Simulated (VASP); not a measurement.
# H (Pmmm) in VASP: single point with PBEsol+D4

Aim: the single point of H with PBEsol+D4.

Program: VASP 6.6.1. These are calculated values, not measurements. Logs are shortened: lines on timing, memory, paths and dates and some standing lists are left out, and cuts for length are marked.

**1. The cell of the first run**

The structure is orthorhombic, space group Pmmm (No. 47). The conventional cell has a = 9.000 Å, b = 9.500 Å, c = 10.000 Å, α = 90.00°, β = 90.00°, γ = 90.00°.

**2. Single point, PBEsol+D4, collinear spin**

Contents of INCAR:

```
ALGO = Normal ; EDIFF = 1E-6
ENCUT = 500 ; GGA = PS
GGA_COMPAT = F ; ISIF = 2
ISMEAR = -1 ; ISPIN = 2
IVDW = 13 ; LASPH = T
LCHARG = F ; LORBIT = 11
LREAL = F ; LWAVE = F
MAGMOM = 1 ; NBANDS = 10
NELM = 200 ; PREC = Accurate
SIGMA = 0.01
```

Contents of KPOINTS:

```
k-points
0
Gamma
  1 1 1
```

Contents of POSCAR:

```
H
1.0
    9.0000000000      0.0000000000      0.0000000000
    0.0000000000      9.5000000000      0.0000000000
    0.0000000000      0.0000000000     10.0000000000
H
1
Direct
    0.5000000000      0.5000000000      0.5000000000
```

Potentials or basis: VASP PAW PBE potentials, release 64 (H).

The run is started by

```
$ cat potpaw_PBE.64/H/POTCAR > POTCAR
$ mpirun -np 1 vasp_gam > vasp.out
```

OUTCAR:

```text
EDIFF = 1E-6
   ENCUT = 500
   GGA = PS
   ISIF = 2
   ISMEAR = -1
   ISPIN = 2
   IVDW = 13
   LASPH = T
   LORBIT = 11
   LREAL = F
   NELM = 200
   PREC = Accurate

 ion  position               nearest neighbor table
   1  0.500  0.500  0.500-

  LATTYP: Found a simple orthorhombic cell.
 ALAT       =     9.0000000000
 B/A-ratio  =     1.0555555556
 C/A-ratio  =     1.1111111111

  Lattice vectors:

 A1 = (   9.0000000000,   0.0000000000,   0.0000000000)
 A2 = (   0.0000000000,   9.5000000000,   0.0000000000)
 A3 = (   0.0000000000,   0.0000000000,  10.0000000000)

Analysis of symmetry for initial positions (statically):
=====================================================================
 Subroutine PRICEL returns:
 Original cell was already a primitive cell.

 Routine SETGRP: Setting up the symmetry group for a
 simple orthorhombic supercell.

 Subroutine GETGRP returns: Found  8 space group operations
 (whereof  8 operations were pure point group operations)
 out of a pool of  8 trial point group operations.

The static configuration has the point symmetry D_2h.

Analysis of symmetry for dynamics (positions and initial velocities):
=====================================================================
 Subroutine PRICEL returns:
 Original cell was already a primitive cell.

 Routine SETGRP: Setting up the symmetry group for a
 simple orthorhombic supercell.

 Subroutine GETGRP returns: Found  8 space group operations
 (whereof  8 operations were pure point group operations)
 out of a pool of  8 trial point group operations.

The dynamic configuration has the point symmetry D_2h.

Analysis of structural, dynamic, and magnetic symmetry:
=====================================================================
 Subroutine PRICEL returns:
 Original cell was already a primitive cell.

 Routine SETGRP: Setting up the symmetry group for a
 simple orthorhombic supercell.

 Subroutine GETGRP returns: Found  8 space group operations
 (whereof  8 operations were pure point group operations)
 out of a pool of  8 trial point group operations.

The overall configuration has the point symmetry D_2h.

 Subroutine INISYM returns: Found  8 space group operations
 (whereof  8 operations are pure point group operations),
 and found     1 'primitive' translations

----------------------------------------------------------------------------------------

                                     Primitive cell

  volume of cell :     855.0000

  direct lattice vectors                    reciprocal lattice vectors
     9.000000000  0.000000000  0.000000000     0.111111111  0.000000000  0.000000000
     0.000000000  9.500000000  0.000000000     0.000000000  0.105263158  0.000000000
     0.000000000  0.000000000 10.000000000     0.000000000  0.000000000  0.100000000

  length of vectors
     9.000000000  9.500000000 10.000000000     0.111111111  0.105263158  0.100000000

  position of ions in fractional coordinates (direct lattice)
     0.500000000  0.500000000  0.500000000

  ion indices of the primitive-cell ions
   primitive index   ion index
                 1           1

----------------------------------------------------------------------------------------

 KPOINTS: k-points

Automatic generation of k-mesh.
 Grid dimensions read from file:
 generate k-points for:    1    1    1

 Generating k-lattice:

  Cartesian coordinates                     Fractional coordinates (reciprocal lattice)
     0.111111111  0.000000000  0.000000000     1.000000000  0.000000000  0.000000000
     0.000000000  0.105263158  0.000000000     0.000000000  1.000000000  0.000000000
     0.000000000  0.000000000  0.100000000     0.000000000  0.000000000  1.000000000

  Length of vectors
     0.111111111  0.105263158  0.100000000

  Shift w.r.t. Gamma in fractional coordinates (k-lattice)
     0.000000000  0.000000000  0.000000000

 Subroutine IBZKPT returns following result:
 ===========================================

 Found      1 irreducible k-points:

 Following reciprocal coordinates:
            Coordinates               Weight
  0.000000  0.000000  0.000000      1.000000
   k-points           NKPTS =      1   k-points in BZ     NKDIM =      1   number of bands    NBANDS=     10
   number of dos      NEDOS =    301   number of ions     NIONS =      1
   total plane-waves  NPLWV = 392000
   dimension x,y,z NGX =    70 NGY =   70 NGZ =   80
   dimension x,y,z NGXF=   140 NGYF=  140 NGZF=  160
   ions per type =               1
   NGX,Y,Z   is equivalent  to a cutoff of  12.93, 12.25, 13.30 a.u.
   NGXF,Y,Z  is equivalent  to a cutoff of  25.86, 24.50, 26.60 a.u.
 SYSTEM =  unknown system
   PREC   = accura    normal or accurate (medium, high low for compatibility)
   ISTART =      0    job   : 0-new  1-cont  2-samecut
   ICHARG =      2    charge: 1-file 2-atom 10-const
   ISPIN  =      2    spin polarized calculation?
   LNONCOLLINEAR =      F non collinear calculations
   LSORBIT =      F    spin-orbit coupling
   LASPH  =      T    aspherical Exc in radial PAW
   ENCUT  =  500.0 eV  36.75 Ry    6.06 a.u.  16.41 17.32 18.23*2*pi/ulx,y,z
   NELM   =    200;   NELMIN=  2; NELMDL= -5     # of ELM steps
   EDIFF  = 0.1E-05   stopping-criterion for ELM
   LREAL  =      F    real-space projection
   EDIFFG = 0.1E-04   stopping-criterion for IOM
   NSW    =      0    number of steps for IOM
   IBRION =     -1    ionic relax: 0-MD 1-quasi-New 2-CG
   NFREE  =      0    steps in history (QN), initial steepest desc. (CG)
   ISIF   =      2    stress and relaxation
   ISYM   =      2    0-nonsym 1-usesym 2-fastsym
   POTIM  = 0.5000    time-step for ionic-motion
   TEBEG  =    0.0;   TEEND  =   0.0 temperature during run
   PSTRESS=    0.0 pullay stress
   NELECT =       1.0000    total number of electrons
   NUPDOWN=      -1.0000    fix difference up-down
   EMIN   =  10.00;   EMAX   =-10.00  energy-range for DOS
   EFERMI =   0.00;   METHOD = LEGACY
   ISMEAR =    -1;   SIGMA  =   0.01  broadening in eV -4-tet -1-fermi 0-gaus
   EFERMI_NEDOS =   21; number of points for ismear=-14 and -15
   IALGO  =     38    algorithm
   IMIX   =      4    mixing-type and parameters
     AMIX     =   0.40;   BMIX     =  1.00
     AMIX_MAG =   1.60;   BMIX_MAG =  1.00
  volume/ion in A,a.u.               =     855.00      5769.82
  Fermi-wavevector in a.u.,A,eV,Ry     =   0.172486  0.325950  0.404791  0.029751
  Thomas-Fermi vector in A             =   0.885585
   LORBIT       =     11    0 simple, 1 ext, 2 COOP (PROOUT), +10 PAW based schemes
   GGA     = PS    functional components
   LHFCALC =     F    Hartree Fock is set to
   AEXX    =    0.0000 exact exchange contribution
   IVDW    =    13    specifies the selected vdW correction
   LEPSILON=     F    determine dielectric tensor
   LRPA    =     F    only Hartree local field effects (RPA)
 spin polarized calculation
  energy-cutoff  :      500.00
  volume of cell :      855.00
 maximum number of plane-waves:     10862
 NGX is ok and might be reduce to    70
   NGX = 33   NGY = 35   NGZ = 37

 number of electron       1.0000000 magnetization       1.0000000

 Free energy of the ion-electron system (eV)
  ---------------------------------------------------
  ext. energy  EPLUGINS =         0.00000000
  ---------------------------------------------------
  free energy    TOTEN  =        -0.94569375 eV

  energy without entropy =       -0.94569375  energy(sigma->0) =       -0.94569375

 E-fermi :  -7.1131     XC(G=0):  -0.1280

 val. band max:       -7.3616720079   @ k =   0.0000   0.0000   0.0000
 cond. band min:      -0.2639128745   @ k =   0.0000   0.0000   0.0000
 fundamental gap:      7.0977591334
 Fermi energy:        -7.1131470491

 spin component 1

 k-point     1 :       0.0000    0.0000    0.0000
  band No.  band energies     occupation
      1      -7.3617      1.00000
      2      -0.2639      0.00000
      3       0.7726      0.00000
      4       0.8826      0.00000
      5       1.0143      0.00000
      6       1.2575      0.00000
      7       1.4092      0.00000
      8       1.6687      0.00000
      9       2.3867      0.00000
     10       2.4375      0.00000
 Fermi energy:        -7.1131470491

 spin component 2

 k-point     1 :       0.0000    0.0000    0.0000
  band No.  band energies     occupation
      1       0.1100      0.00000
      2       1.5792      0.00000
      3       1.5918      0.00000
      4       1.7447      0.00000
      5       1.7831      0.00000
      6       1.9377      0.00000
      7       2.1016      0.00000
      8       3.2208      0.00000
      9       3.2555      0.00000
     10       3.2763      0.00000

------------------------ aborting loop because EDIFF is reached ----------------------------------------

  DFT-D4 for vdW energy calculation

  Edisp (eV):   -0.00003

  FORCE on cell =-STRESS in cart. coord.  units (eV):
  Direction    XX          YY          ZZ          XY          YZ          ZX
  --------------------------------------------------------------------------------------
  -------------------------------------------------------------------------------------
  Total      -0.01300    -0.01237    -0.01218     0.00000     0.00000     0.00000
  in kB      -0.02436    -0.02318    -0.02282     0.00000     0.00000     0.00000
  external pressure =       -0.02 kB  Pullay stress =        0.00 kB

 VOLUME and BASIS-vectors are now :
 -----------------------------------------------------------------------------
  energy-cutoff  :      500.00
  volume of cell :      855.00
      direct lattice vectors                 reciprocal lattice vectors
     9.000000000  0.000000000  0.000000000     0.111111111  0.000000000  0.000000000
     0.000000000  9.500000000  0.000000000     0.000000000  0.105263158  0.000000000
     0.000000000  0.000000000 10.000000000     0.000000000  0.000000000  0.100000000

 POSITION                                       TOTAL-FORCE (eV/Angst)
 -----------------------------------------------------------------------------------
      4.50000      4.75000      5.00000         0.000000      0.000000      0.000000
 -----------------------------------------------------------------------------------
    total drift:                                0.000000     -0.000000      0.000000

  FREE ENERGIE OF THE ION-ELECTRON SYSTEM (eV)
  ---------------------------------------------------
  free  energy   TOTEN  =        -0.9457215479 eV

  energy  without entropy=       -0.9457215479  energy(sigma->0) =       -0.94572155

 total charge

# of ion       s       p       d       tot
------------------------------------------
    1        0.372   0.000   0.000   0.372

 magnetization (x)

# of ion       s       p       d       tot
------------------------------------------
    1        0.372   0.000   0.000   0.372
```

Run time: 1.8 min. Hardware: 1 thread of Intel Xeon Platinum 8488C (Sapphire Rapids), shared host; peak memory 0.97 GiB.

Results:

```yaml
Free_energy: -0.9457 eV
Pressure: 0.0 GPa
Net_moment: 1.00 μB per cell
Site_moments: H +0.37 μB
Valence_electrons_inside_the_program's_atomic_spheres: H 0.37
Dispersion_energy_per_atom: 0.000 eV
```

Caveat: the PAW data sets were made with another functional, which shifts forces and pressure a little.
